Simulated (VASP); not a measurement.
# Si (Pm-3m) in VASP: a series of runs, part 2 of 2

VASP 6.6.1. Earlier steps stand in the parts before.

## Step 4: Relaxation of cell and atoms, PBE, target pressure 30 GPa, at which the enthalpy is minimised

This run uses another cell than the first one, of 16.97 Å³/atom.

The input, INCAR:

```
  PREC = Accurate
  ENCUT = 600
  EDIFF = 1E-6
  ISMEAR = 1
  SIGMA = 0.05
  LREAL = F
  LASPH = T
  NELM = 80
  ALGO = Normal
  ISIF = 3
  LWAVE = F
  LCHARG = F
  GGA = PE
  IBRION = 2
  NSW = 80
  EDIFFG = -0.02
  PSTRESS = 300.0
```

The input, KPOINTS:

```
Automatic mesh
0
Gamma
  18 18 18
```

The input, POSCAR:

```
Si
1.0
    2.5700000000      0.0000000000      0.0000000000
    0.0000000000      2.5700000000      0.0000000000
    0.0000000000      0.0000000000      2.5700000000
Si
1
Direct
    0.0000000000      0.0000000000      0.0000000000
```

Potentials or basis: VASP PAW PBE potentials, release 64 (Si).

Started as:

```console
> cat potpaw_PBE.64/Si/POTCAR > POTCAR
> mpirun -np 1 vasp_std > vasp.out
```

OUTCAR:

```text
PREC = Accurate
   ENCUT = 600
   EDIFF = 1E-6
   ISMEAR = 1
   LREAL = F
   LASPH = T
   NELM = 80
   ISIF = 3
   GGA = PE
   IBRION = 2
   NSW = 80
   EDIFFG = -0.02
   PSTRESS = 300.0

 ion  position               nearest neighbor table
   1  0.000  0.000  0.000-

  LATTYP: Found a simple cubic cell.
 ALAT       =     2.5700000000

  Lattice vectors:

 A1 = (   2.5700000000,   0.0000000000,   0.0000000000)
 A2 = (   0.0000000000,   2.5700000000,   0.0000000000)
 A3 = (   0.0000000000,   0.0000000000,   2.5700000000)

Analysis of symmetry for initial positions (statically):
=====================================================================
 Subroutine PRICEL returns:
 Original cell was already a primitive cell.

 Routine SETGRP: Setting up the symmetry group for a
 simple cubic supercell.

 Subroutine GETGRP returns: Found 48 space group operations
 (whereof 48 operations were pure point group operations)
 out of a pool of 48 trial point group operations.

The static configuration has the point symmetry O_h .

Analysis of symmetry for dynamics (positions and initial velocities):
=====================================================================
 Subroutine PRICEL returns:
 Original cell was already a primitive cell.

 Routine SETGRP: Setting up the symmetry group for a
 simple cubic supercell.

 Subroutine GETGRP returns: Found 48 space group operations
 (whereof 48 operations were pure point group operations)
 out of a pool of 48 trial point group operations.

The dynamic configuration has the point symmetry O_h .

 Subroutine INISYM returns: Found 48 space group operations
 (whereof 48 operations are pure point group operations),
 and found     1 'primitive' translations

----------------------------------------------------------------------------------------

                                     Primitive cell

  volume of cell :      16.9746

  direct lattice vectors                    reciprocal lattice vectors
     2.570000000  0.000000000  0.000000000     0.389105058  0.000000000  0.000000000
     0.000000000  2.570000000  0.000000000     0.000000000  0.389105058  0.000000000
     0.000000000  0.000000000  2.570000000     0.000000000  0.000000000  0.389105058

  length of vectors
     2.570000000  2.570000000  2.570000000     0.389105058  0.389105058  0.389105058

  position of ions in fractional coordinates (direct lattice)
     0.000000000  0.000000000  0.000000000

  ion indices of the primitive-cell ions
   primitive index   ion index
                 1           1

----------------------------------------------------------------------------------------

 KPOINTS: Automatic mesh

Automatic generation of k-mesh.
 Grid dimensions read from file:
 generate k-points for:   18   18   18

 Generating k-lattice:

  Cartesian coordinates                     Fractional coordinates (reciprocal lattice)
     0.021616948  0.000000000  0.000000000     0.055555556  0.000000000  0.000000000
     0.000000000  0.021616948  0.000000000     0.000000000  0.055555556  0.000000000
     0.000000000  0.000000000  0.021616948     0.000000000  0.000000000  0.055555556

  Length of vectors
     0.021616948  0.021616948  0.021616948

  Shift w.r.t. Gamma in fractional coordinates (k-lattice)
     0.000000000  0.000000000  0.000000000

 Subroutine IBZKPT returns following result:
 ===========================================

 Found    220 irreducible k-points:

 Following reciprocal coordinates:
            Coordinates               Weight
  0.000000  0.000000  0.000000      1.000000
  0.055556  0.000000  0.000000      6.000000
  0.111111  0.000000  0.000000      6.000000
  0.166667  0.000000  0.000000      6.000000
  0.222222  0.000000  0.000000      6.000000
  0.277778  0.000000  0.000000      6.000000
[... 16 lines left out ...]
  0.277778  0.111111  0.000000     24.000000
  0.333333  0.111111  0.000000     24.000000
 [... further k-points ...]
   k-points           NKPTS =    220   k-points in BZ     NKDIM =    220   number of bands    NBANDS=      6
   number of dos      NEDOS =    301   number of ions     NIONS =      1
   total plane-waves  NPLWV =  13824
   dimension x,y,z NGX =    24 NGY =   24 NGZ =   24
   dimension x,y,z NGXF=    48 NGYF=   48 NGZF=   48
   ions per type =               1
   NGX,Y,Z   is equivalent  to a cutoff of  15.52, 15.52, 15.52 a.u.
   NGXF,Y,Z  is equivalent  to a cutoff of  31.05, 31.05, 31.05 a.u.
 SYSTEM =  unknown system
   PREC   = accura    normal or accurate (medium, high low for compatibility)
   ISTART =      0    job   : 0-new  1-cont  2-samecut
   ICHARG =      2    charge: 1-file 2-atom 10-const
   ISPIN  =      1    spin polarized calculation?
   LNONCOLLINEAR =      F non collinear calculations
   LSORBIT =      F    spin-orbit coupling
   LASPH  =      T    aspherical Exc in radial PAW
   ENCUT  =  600.0 eV  44.10 Ry    6.64 a.u.   5.13  5.13  5.13*2*pi/ulx,y,z
   NELM   =     80;   NELMIN=  2; NELMDL= -5     # of ELM steps
   EDIFF  = 0.1E-05   stopping-criterion for ELM
   LREAL  =      F    real-space projection
   EDIFFG = -.2E-01   stopping-criterion for IOM
   NSW    =     80    number of steps for IOM
   IBRION =      2    ionic relax: 0-MD 1-quasi-New 2-CG
   NFREE  =      1    steps in history (QN), initial steepest desc. (CG)
   ISIF   =      3    stress and relaxation
   ISYM   =      2    0-nonsym 1-usesym 2-fastsym
   POTIM  = 0.5000    time-step for ionic-motion
   TEBEG  =    0.0;   TEEND  =   0.0 temperature during run
   PSTRESS=  300.0 pullay stress
   NELECT =       4.0000    total number of electrons
   NUPDOWN=      -1.0000    fix difference up-down
   EMIN   =  10.00;   EMAX   =-10.00  energy-range for DOS
   EFERMI =   0.00;   METHOD = LEGACY
   ISMEAR =     1;   SIGMA  =   0.05  broadening in eV -4-tet -1-fermi 0-gaus
   EFERMI_NEDOS =   21; number of points for ismear=-14 and -15
   IALGO  =     38    algorithm
   IMIX   =      4    mixing-type and parameters
     AMIX     =   0.40;   BMIX     =  1.00
     AMIX_MAG =   1.60;   BMIX_MAG =  1.00
  volume/ion in A,a.u.               =      16.97       114.55
  Fermi-wavevector in a.u.,A,eV,Ry     =   1.011180  1.910853 13.911747  1.022485
  Thomas-Fermi vector in A             =   2.144214
   LORBIT       =      0    0 simple, 1 ext, 2 COOP (PROOUT), +10 PAW based schemes
   GGA     = PE    functional components
   LHFCALC =     F    Hartree Fock is set to
   AEXX    =    0.0000 exact exchange contribution
   IVDW    =     0    specifies the selected vdW correction
   LEPSILON=     F    determine dielectric tensor
   LRPA    =     F    only Hartree local field effects (RPA)
 conjugate gradient relaxation of ions
 non-spin polarized calculation
 Methfessel and Paxton  Order N= 1 SIGMA  =   0.05
  energy-cutoff  :      600.00
  volume of cell :       16.97
 maximum number of plane-waves:       587
 NGX is ok and might be reduce to    24

--------------------------------------- Ionic step        1  -------------------------------------------

 number of electron       4.0000000 magnetization

 Free energy of the ion-electron system (eV)
  ---------------------------------------------------
  ext. energy  EPLUGINS =         0.00000000
  ---------------------------------------------------
  free energy    TOTEN  =        -5.06582750 eV

  energy without entropy =       -5.06562228  energy(sigma->0) =       -5.06575909

 E-fermi :   7.7394     XC(G=0): -10.4292

 val. band max:        7.7333637381   @ k =   0.3333   0.3333   0.1111
 cond. band min:       7.7408900020   @ k =   0.3889   0.3333   0.0556
 fundamental gap:      0.0075262639
 Fermi energy:         7.7394258879

 k-point     1 :       0.0000    0.0000    0.0000
  band No.  band energies     occupation
      1      -5.0981      2.00000
      2      15.0824      0.00000
      3      15.0824      0.00000
      4      15.0824      0.00000
      5      15.1308      0.00000
      6      15.1308      0.00000

 k-point     2 :       0.0556    0.0000    0.0000
  band No.  band energies     occupation
      1      -5.0319      2.00000
      2      13.2491      0.00000
      3      15.1371      0.00000
      4      15.1371      0.00000
      5      15.1844      0.00000
      6      16.8620      0.00000
[... 343 lines left out ...]
  enthalpy is  TOTEN    =        -2.3447390893 eV   P V=        2.5138709145

--------------------------------------- Ionic step        5  -------------------------------------------

 number of electron       4.0000000 magnetization

 Free energy of the ion-electron system (eV)
  ---------------------------------------------------
  ext. energy  EPLUGINS =         0.00000000
  ---------------------------------------------------
  free energy    TOTEN  =        -4.84656943 eV

  energy without entropy =       -4.84649693  energy(sigma->0) =       -4.84654526

 E-fermi :  10.9106     XC(G=0): -11.4021

 val. band max:       10.9078736361   @ k =   0.2222   0.1111   0.0000
 cond. band min:      10.9254640376   @ k =   0.5000   0.4444   0.4444
 fundamental gap:      0.0175904015
 Fermi energy:        10.9106414258

 k-point     1 :       0.0000    0.0000    0.0000
  band No.  band energies     occupation
      1      -4.1345      2.00000
      2      18.2942      0.00000
      3      18.2942      0.00000
      4      19.8565      0.00000
      5      19.8565      0.00000
      6      19.8565      0.00000

 k-point     2 :       0.0556    0.0000    0.0000
  band No.  band energies     occupation
      1      -4.0557      2.00000
      2      16.8234      0.00000
      3      18.3583      0.00000
      4      19.9213      0.00000
      5      19.9213      0.00000
      6      21.2130      0.00000
[... 226 lines left out ...]
  FREE ENERGIE OF THE ION-ELECTRON SYSTEM (eV)
  ---------------------------------------------------
  free  energy   TOTEN  =        -4.8465694315 eV

  energy  without entropy=       -4.8464969267  energy(sigma->0) =       -4.84654526

  enthalpy is  TOTEN    =        -2.3449448091 eV   P V=        2.5016246223

 reached required accuracy - stopping structural energy minimisation
```

OSZICAR:

```text
N       E                     dE             d eps       ncg     rms          rms(c)
DAV:   1    -0.779268058210E+00   -0.77927E+00   -0.19114E+03  2742   0.571E+02
DAV:   2    -0.501351505239E+01   -0.42342E+01   -0.40471E+01  3714   0.453E+01
[... 33 lines left out ...]
   4 F= -.23447391E+01 E0= -.23447158E+01  d E =-.457322E+00
       N       E                     dE             d eps       ncg     rms          rms(c)
DAV:   1    -0.484660847551E+01    0.12001E-01   -0.21809E-03  3288   0.275E-01    0.688E-02
DAV:   2    -0.484658298183E+01    0.25494E-04   -0.15735E-05  2856   0.406E-02    0.402E-02
DAV:   3    -0.484656939001E+01    0.13592E-04   -0.18008E-05  3156   0.247E-02    0.957E-03
DAV:   4    -0.484656943146E+01   -0.41447E-07   -0.78354E-08  1680   0.291E-03
   5 F= -.23449448E+01 E0= -.23449206E+01  d E =-.457528E+00
```

CONTCAR:

```text
Si
   1.00000000000000
     2.3728511203732765    0.0000000000000000    0.0000000000000000
    -0.0000000000000000    2.3728511203732765   -0.0000000000000000
     0.0000000000000000    0.0000000000000000    2.3728511203732765
  Si
     1
Direct
     0.0000000000000000    0.0000000000000000    0.0000000000000000

  0.00000000E+00  0.00000000E+00  0.00000000E+00
```

Wall time 46 s (1 thread of AMD EPYC 7R13 (Zen 3), shared host); peak memory 0.12 GiB.

What came out:

```
Free energy                                                : -4.8466 eV
Relaxed volume                                             : 13.36 Å³/atom
Relaxed cell                                               : a = 2.373 Å, b = 2.373 Å, c = 2.373 Å, α = 90.00°, β = 90.00°, γ = 90.00°
Space group after relaxing (to 0.1 Å)                      : Pm-3m (No. 221)
Energy change on relaxing (the run minimises the enthalpy) : +219.3 meV/atom
Ionic steps                                                : 5
Pressure after relaxing                                    : 30.0 GPa
Band gap on the k mesh                                     : zero (bands 2 and 3 overlap by 10.48 eV)
```

The path:
| step | energy change (eV) | largest force (eV/Å) | pressure (GPa) | volume (Å³) |
| --- | --- | --- | --- | --- |
| 1 | 0.0000 | 0.0000 | -3.90 | 16.97 |
| 2 | 2.0517 | 0.0000 | 151.73 | 9.59 |
| 3 | 0.1693 | 0.0000 | 25.56 | 13.65 |
| 4 | 0.2072 | 0.0000 | 28.97 | 13.43 |
| 5 | 0.2193 | 0.0000 | 30.03 | 13.36 |

Final structure:
```
Si
1.0
     2.37285    0.00000    0.00000
     0.00000    2.37285    0.00000
     0.00000    0.00000    2.37285
Si
1
Direct
  0.00000 0.00000 0.00000
```

Caveat: the cell is relaxed towards a set pressure, so the run minimises the enthalpy, not the energy; the volume moved by over 15 % at a fixed basis, so the end points are rough.

## Step 5: Overview

```csv
task,cell,cutoff (eV),gap on the mesh (eV),pressure (GPa)
single point,"a = 2.534 Å, 1 atom",520,none,0.0
relaxation of cell and atoms,"relaxed to 10 GPa from a = 2.570 Å, 1 atom",600,none,10.1
relaxation of cell and atoms,"relaxed to 30 GPa from a = 2.570 Å, 1 atom",600,none,30.0
```

Alike in all rows: level PBE; potentials or basis VASP PAW PBE potentials, release 64 (Si); no spin polarisation; k mesh 18 × 18 × 18; smearing methfessel-paxton 0.05 eV.

Caveats: the cell is relaxed towards a set pressure, so the run minimises the enthalpy, not the energy (at least some runs); the volume moved by over 15 % at a fixed basis, so the end points are rough (at least some runs).

Total energies depend on the potentials used, so only differences within one code and one set of settings carry meaning.

The gap in the log of VASP goes by the Fermi energy; the results here count the filled bands.